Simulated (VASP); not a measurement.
# AlPCl2 in VASP: a series of runs

AlPCl2 is run at these levels: PBE+D3(BJ); tasks: single point.

All numbers are computed with VASP 6.6.1; they aren't measurements. Logs are shortened: lines on timing, memory, paths and dates and some standing lists are left out, and cuts for length are marked.

### 1 The cell of the first run

The cell holds a slab with vacuum, 4 atoms: a = 3.982 Å, b = 3.982 Å, c = 33.960 Å, α = 90.00°, β = 90.00°, γ = 120.00°.

### 2 Single point, PBE+D3(BJ)

Contents of INCAR:

```
SYSTEM = AlPCl2
PREC     = Accurate       ! precision mode
ENCUT    = 400            ! plane-wave cutoff, eV
EDIFF    = 1E-6           ! SCF threshold, eV
ISMEAR   = 0              ! smearing method
SIGMA    = 0.02           ! smearing width, eV
LREAL    = .FALSE.        ! projectors in reciprocal space
LASPH    = .TRUE.         ! aspherical terms in the spheres
NELM     = 120            ! most SCF steps
ALGO     = Normal         ! electronic algorithm
ISIF     = 2              ! what is computed and relaxed
LWAVE    = .FALSE.        ! write WAVECAR
LCHARG   = .FALSE.        ! write CHGCAR
LDIPOL   = .TRUE.       
IDIPOL   = 3            
DIPOL    = 0.5 0.5 0.472
GGA      = PE             ! functional
IVDW     = 12             ! dispersion correction
NBANDS   = 19             ! bands
GGA_COMPAT= .FALSE.      
NELMDL   = -8
```

Contents of KPOINTS:

```
regular mesh
0
G
  9 9 1
  0 0 0
```

Contents of POSCAR:

```
AlPCl2
1.0
    3.9820000000      0.0000000000      0.0000000000
   -1.9910000000      3.4485131579      0.0000000000
    0.0000000000      0.0000000000     33.9600000000
Al P Cl
1 1 2
Direct
    0.3333333333      0.6666666667      0.4838523024
    0.6666666667      0.3333333333      0.4600732915
    0.3333333333      0.6666666667      0.5488359656
    0.6666666667      0.3333333333      0.3958913248
```

Potentials or basis: VASP PAW PBE potentials, release 64 (Al, P, Cl).

Run with:

```console
cat potpaw_PBE.64/Al/POTCAR potpaw_PBE.64/P/POTCAR potpaw_PBE.64/Cl/POTCAR > POTCAR
mpirun -np 1 vasp_std > vasp.out
```

OUTCAR:

```text
SYSTEM = AlPCl2
   PREC = Accurate
   ENCUT = 400
   EDIFF = 1E-6
   ISMEAR = 0
   LREAL = .FALSE.
   LASPH = .TRUE.
   NELM = 120
   ISIF = 2
   GGA = PE
   IVDW = 12
   NELMDL = -8
 IVDW          = 12

 ion  position               nearest neighbor table
   1  0.333  0.667  0.484-   3 2.21   2 2.44   2 2.44   2 2.44
   2  0.667  0.333  0.460-   4 2.18   1 2.44   1 2.44   1 2.44
   3  0.333  0.667  0.549-   1 2.21
   4  0.667  0.333  0.396-   2 2.18

  LATTYP: Found a hexagonal cell.
 ALAT       =     3.9820000000
 C/A-ratio  =     8.5283776996

  Lattice vectors:

 A1 = (   3.9820000000,   0.0000000000,   0.0000000000)
 A2 = (  -1.9910000000,   3.4485131579,   0.0000000000)
 A3 = (   0.0000000000,   0.0000000000,  33.9600000000)

Analysis of symmetry for initial positions (statically):
=====================================================================
 Subroutine PRICEL returns:
 Original cell was already a primitive cell.

 Routine SETGRP: Setting up the symmetry group for a
 hexagonal supercell.

 Subroutine GETGRP returns: Found  6 space group operations
 (whereof  6 operations were pure point group operations)
 out of a pool of 24 trial point group operations.

The static configuration has the point symmetry C_3v.

Analysis of symmetry for dynamics (positions and initial velocities):
=====================================================================
 Subroutine PRICEL returns:
 Original cell was already a primitive cell.

 Routine SETGRP: Setting up the symmetry group for a
 hexagonal supercell.

 Subroutine GETGRP returns: Found  6 space group operations
 (whereof  6 operations were pure point group operations)
 out of a pool of 24 trial point group operations.

The dynamic configuration has the point symmetry C_3v.

 Subroutine INISYM returns: Found  6 space group operations
 (whereof  6 operations are pure point group operations),
 and found     1 'primitive' translations

----------------------------------------------------------------------------------------

                                     Primitive cell

  volume of cell :     466.3380

  direct lattice vectors                    reciprocal lattice vectors
     3.982000000  0.000000000  0.000000000     0.251130085  0.144990022  0.000000000
    -1.991000000  3.448513158  0.000000000     0.000000000  0.289980045  0.000000000
     0.000000000  0.000000000 33.960000000     0.000000000  0.000000000  0.029446408

  length of vectors
     3.982000000  3.982000000 33.960000000     0.289980045  0.289980045  0.029446408

  position of ions in fractional coordinates (direct lattice)
     0.333333333  0.666666667  0.483852302
     0.666666667  0.333333333  0.460073292
     0.333333333  0.666666667  0.548835966
     0.666666667  0.333333333  0.395891325

  ion indices of the primitive-cell ions
   primitive index   ion index
                 1           1
                 2           2
                 3           3
                 4           4

----------------------------------------------------------------------------------------

 KPOINTS: regular mesh

Automatic generation of k-mesh.
 Grid dimensions read from file:
 generate k-points for:    9    9    1

 Generating k-lattice:

  Cartesian coordinates                     Fractional coordinates (reciprocal lattice)
     0.027903343  0.016110002  0.000000000     0.111111111  0.000000000  0.000000000
     0.000000000  0.032220005  0.000000000     0.000000000  0.111111111  0.000000000
     0.000000000  0.000000000  0.029446408     0.000000000  0.000000000  1.000000000

  Length of vectors
     0.032220005  0.032220005  0.029446408

  Shift w.r.t. Gamma in fractional coordinates (k-lattice)
     0.000000000  0.000000000  0.000000000

 Subroutine IBZKPT returns following result:
 ===========================================

 Found     12 irreducible k-points:

 Following reciprocal coordinates:
            Coordinates               Weight
  0.000000  0.000000  0.000000      1.000000
  0.111111  0.000000  0.000000      6.000000
  0.222222  0.000000  0.000000      6.000000
  0.333333  0.000000  0.000000      6.000000
  0.444444  0.000000  0.000000      6.000000
  0.111111  0.111111  0.000000      6.000000
  0.222222  0.111111  0.000000     12.000000
  0.333333  0.111111  0.000000     12.000000
  0.444444  0.111111  0.000000      6.000000
  0.222222  0.222222  0.000000      6.000000
  0.333333  0.222222  0.000000     12.000000
  0.333333  0.333333  0.000000      2.000000
   k-points           NKPTS =     12   k-points in BZ     NKDIM =     12   number of bands    NBANDS=     19
   number of dos      NEDOS =    301   number of ions     NIONS =      4
   total plane-waves  NPLWV = 175616
   dimension x,y,z NGX =    28 NGY =   28 NGZ =  224
   dimension x,y,z NGXF=    56 NGYF=   56 NGZF=  448
   ions per type =               1   1   2
   NGX,Y,Z   is equivalent  to a cutoff of  11.69, 11.69, 10.97 a.u.
   NGXF,Y,Z  is equivalent  to a cutoff of  23.38, 23.38, 21.93 a.u.
 SYSTEM =  AlPCl2
   PREC   = accura    normal or accurate (medium, high low for compatibility)
   ISTART =      0    job   : 0-new  1-cont  2-samecut
   ICHARG =      2    charge: 1-file 2-atom 10-const
   ISPIN  =      1    spin polarized calculation?
   LNONCOLLINEAR =      F non collinear calculations
   LSORBIT =      F    spin-orbit coupling
   LASPH  =      T    aspherical Exc in radial PAW
   ENCUT  =  400.0 eV  29.40 Ry    5.42 a.u.   6.49  6.49 55.38*2*pi/ulx,y,z
   NELM   =    120;   NELMIN=  2; NELMDL= -8     # of ELM steps
   EDIFF  = 0.1E-05   stopping-criterion for ELM
   LREAL  =      F    real-space projection
   EDIFFG = 0.1E-04   stopping-criterion for IOM
   NSW    =      0    number of steps for IOM
   IBRION =     -1    ionic relax: 0-MD 1-quasi-New 2-CG
   NFREE  =      0    steps in history (QN), initial steepest desc. (CG)
   ISIF   =      2    stress and relaxation
   ISYM   =      2    0-nonsym 1-usesym 2-fastsym
   POTIM  = 0.5000    time-step for ionic-motion
   TEBEG  =    0.0;   TEEND  =   0.0 temperature during run
   PSTRESS=    0.0 pullay stress
   NELECT =      22.0000    total number of electrons
   NUPDOWN=      -1.0000    fix difference up-down
   EMIN   =  10.00;   EMAX   =-10.00  energy-range for DOS
   EFERMI =   0.00;   METHOD = LEGACY
   ISMEAR =     0;   SIGMA  =   0.02  broadening in eV -4-tet -1-fermi 0-gaus
   EFERMI_NEDOS =   21; number of points for ismear=-14 and -15
   IALGO  =     38    algorithm
   IMIX   =      4    mixing-type and parameters
     AMIX     =   0.40;   BMIX     =  1.00
     AMIX_MAG =   1.60;   BMIX_MAG =  1.00
  volume/ion in A,a.u.               =     116.58       786.75
  Fermi-wavevector in a.u.,A,eV,Ry     =   0.591537  1.117843  4.760901  0.349916
  Thomas-Fermi vector in A             =   1.640004
   LORBIT       =      0    0 simple, 1 ext, 2 COOP (PROOUT), +10 PAW based schemes
   GGA     = PE    functional components
   LHFCALC =     F    Hartree Fock is set to
   AEXX    =    0.0000 exact exchange contribution
   IVDW    =    12    specifies the selected vdW correction
   LEPSILON=     F    determine dielectric tensor
   LRPA    =     F    only Hartree local field effects (RPA)
 non-spin polarized calculation
 Gauss-broadening in eV      SIGMA  =   0.02
  energy-cutoff  :      400.00
  volume of cell :      466.34
 maximum number of plane-waves:      8541
 NGX is ok and might be reduce to    28
   NGX = 13   NGY = 13   NGZ =111

 dipolmoment           0.000000      0.000000     -0.000001 electrons x Angstroem

 number of electron      22.0000003 magnetization

 dipolmoment           0.000000      0.000000      0.089265 electrons x Angstroem

 Free energy of the ion-electron system (eV)
  ---------------------------------------------------
  ext. energy  EPLUGINS =         0.00000000
  ---------------------------------------------------
  free energy    TOTEN  =       -15.94016154 eV

  energy without entropy =      -15.94016154  energy(sigma->0) =      -15.94016154

 E-fermi :  -4.9426     XC(G=0):  -2.1102

 val. band max:       -5.0558838284   @ k =   0.0000   0.0000   0.0000
 cond. band min:      -3.2418342824   @ k =   0.0000   0.0000   0.0000
 fundamental gap:      1.8140495459
 Fermi energy:        -4.9426163796

 k-point     1 :       0.0000    0.0000    0.0000
  band No.  band energies     occupation
      1     -20.0796      2.00000
      2     -18.6773      2.00000
      3     -15.3006      2.00000
      4      -9.9391      2.00000
      5      -7.8448      2.00000
      6      -7.1686      2.00000
[... 11 lines left out ...]
     18       1.5447      0.00000
     19       1.9464      0.00000

 k-point     2 :       0.1111    0.0000    0.0000
  band No.  band energies     occupation
      1     -20.0598      2.00000
      2     -18.6575      2.00000
      3     -15.2213      2.00000
      4      -9.9126      2.00000
      5      -7.8717      2.00000
      6      -7.4528      2.00000
[... 11 lines left out ...]
     18       1.6067      0.00000
     19       2.1325      0.00000

 k-point     3 :       0.2222    0.0000    0.0000
  band No.  band energies     occupation
      1     -20.0091      2.00000
      2     -18.6066      2.00000
      3     -15.0003      2.00000
      4      -9.8629      2.00000
      5      -8.3014      2.00000
      6      -7.8026      2.00000
[... 11 lines left out ...]
     18       2.0272      0.00000
     19       2.5733      0.00000

 k-point     4 :       0.3333    0.0000    0.0000
  band No.  band energies     occupation
      1     -19.9504      2.00000
      2     -18.5475      2.00000
      3     -14.7007      2.00000
      4      -9.9212      2.00000
      5      -8.9820      2.00000
      6      -7.9134      2.00000
[... 143 lines left out ...]
     18       3.2545      0.00000
     19       3.6561      0.00000

 k-point    11 :       0.3333    0.2222    0.0000
  band No.  band energies     occupation
      1     -19.8945      2.00000
      2     -18.4913      2.00000
      3     -14.3606      2.00000
      4     -10.0513      2.00000
      5      -9.1425      2.00000
      6      -8.4508      2.00000
[... 11 lines left out ...]
     18       3.7349      0.00000
     19       4.2596      0.00000

 k-point    12 :       0.3333    0.3333    0.0000
  band No.  band energies     occupation
      1     -19.8842      2.00000
      2     -18.4808      2.00000
      3     -14.2914      2.00000
      4     -10.0157      2.00000
      5      -9.1298      2.00000
      6      -8.7273      2.00000
[... 11 lines left out ...]
     18       4.1041      0.00000
     19       4.1853      0.00000

------------------------ aborting loop because EDIFF is reached ----------------------------------------

 vacuum level on the upper side and lower side of the slab       (xc-potential included)         0.570        -0.585

 Edisp (eV)   -0.63132

 E8    (eV) :    -0.2535

  FORCE on cell =-STRESS in cart. coord.  units (eV):
  Direction    XX          YY          ZZ          XY          YZ          ZX
  --------------------------------------------------------------------------------------
  -------------------------------------------------------------------------------------
  Total      -0.95580    -0.95580    -7.30678     0.00000     0.00000     0.00000
  in kB      -3.28380    -3.28380   -25.10360     0.00000     0.00000     0.00000
  external pressure =      -10.56 kB  Pullay stress =        0.00 kB

 VOLUME and BASIS-vectors are now :
 -----------------------------------------------------------------------------
  energy-cutoff  :      400.00
  volume of cell :      466.34
      direct lattice vectors                 reciprocal lattice vectors
     3.982000000  0.000000000  0.000000000     0.251130085  0.144990022  0.000000000
    -1.991000000  3.448513158  0.000000000     0.000000000  0.289980045  0.000000000
     0.000000000  0.000000000 33.960000000     0.000000000  0.000000000  0.029446408

 POSITION                                       TOTAL-FORCE (eV/Angst)
 -----------------------------------------------------------------------------------
     -0.00000      2.29901     16.43162        -0.000000      0.000000      0.823795
      1.99100      1.14950     15.62409         0.000000     -0.000000     -0.853396
     -0.00000      2.29901     18.63847         0.000000     -0.000000     -1.515794
      1.99100      1.14950     13.44447        -0.000000      0.000000      1.545395
 -----------------------------------------------------------------------------------
    total drift:                                0.000000     -0.000000      0.000058

  FREE ENERGIE OF THE ION-ELECTRON SYSTEM (eV)
  ---------------------------------------------------
  free  energy   TOTEN  =       -16.5714826072 eV

  energy  without entropy=      -16.5714826072  energy(sigma->0) =      -16.57148261

 vacuum level on the upper side and lower side of the slab         2.382         1.207
```

Run time: 2.8 min. Hardware: 1 thread of Intel Xeon 8481C, shared host; peak memory 0.46 GiB.

Results:

```
Free energy                : -16.5715 eV
Largest force              : 1.545 eV/Å
Band gap on the k mesh     : 1.81 eV
Dispersion energy per atom : -0.158 eV
```

Forces on the atoms (eV/Å):
```
Al   0.000  0.000  0.824
P    0.000  0.000 -0.853
Cl   0.000  0.000 -1.516
Cl   0.000  0.000  1.545
```

### 3 Single point, PBE+D3(BJ)

This run uses another cell than the first one.

Contents of INCAR:

```
PREC = Accurate ; ENCUT = 400
EDIFF = 1E-6 ; ISMEAR = 0
SIGMA = 0.02 ; LREAL = False
LASPH = True ; NELM = 120
ALGO = Normal ; ISIF = 2
LWAVE = False ; LCHARG = False
LDIPOL = True ; IDIPOL = 3
DIPOL = 0.5 0.5 0.472 ; GGA = PE
IVDW = 12 ; NBANDS = 19
GGA_COMPAT = False ; NELMDL = -8
```

Contents of KPOINTS:

```
regular mesh
0
Gamma
  9 9 1
```

Contents of POSCAR:

```
AlPCl2
1.0
    4.0870000000      0.0000000000      0.0000000000
   -2.0435000000      3.5394458253      0.0000000000
    0.0000000000      0.0000000000     33.9600000000
Al P Cl
1 1 2
Direct
    0.3333333333      0.6666666667      0.4836620782
    0.6666666667      0.3333333333      0.4602767898
    0.3333333333      0.6666666667      0.5475697700
    0.6666666667      0.3333333333      0.3971575203
```

Potentials or basis: VASP PAW PBE potentials, release 64 (Al, P, Cl).

Run with:

```console
cat potpaw_PBE.64/Al/POTCAR potpaw_PBE.64/P/POTCAR potpaw_PBE.64/Cl/POTCAR > POTCAR
mpirun -np 1 vasp_std > vasp.out
```

Run time: 2.4 min. Hardware: 1 thread of Intel Xeon 8481C, shared host; peak memory 0.46 GiB.

Results (log left out):

* Free energy: -16.5935 eV
* Largest force: 1.121 eV/Å
* Band gap on the k mesh: 1.95 eV
* Dispersion energy per atom: -0.149 eV

Forces in eV/Å, atoms in the order of the input:
```
Al   0.000  0.000  0.379
P    0.000  0.000 -0.418
Cl   0.000  0.000 -1.083
Cl   0.000  0.000  1.121
```

Levels at points of the mesh, in eV from the valence-band top:
| k point | band 9 | band 10 | band 11 | band 12 | band 13 | band 14 |
| --- | --- | --- | --- | --- | --- | --- |
| (0.00, 0.00, 0.00) | -1.04 | 0.00 | 0.00 | 1.95 | 2.63 | 4.84 |

(Continued in part 2 of 2.)
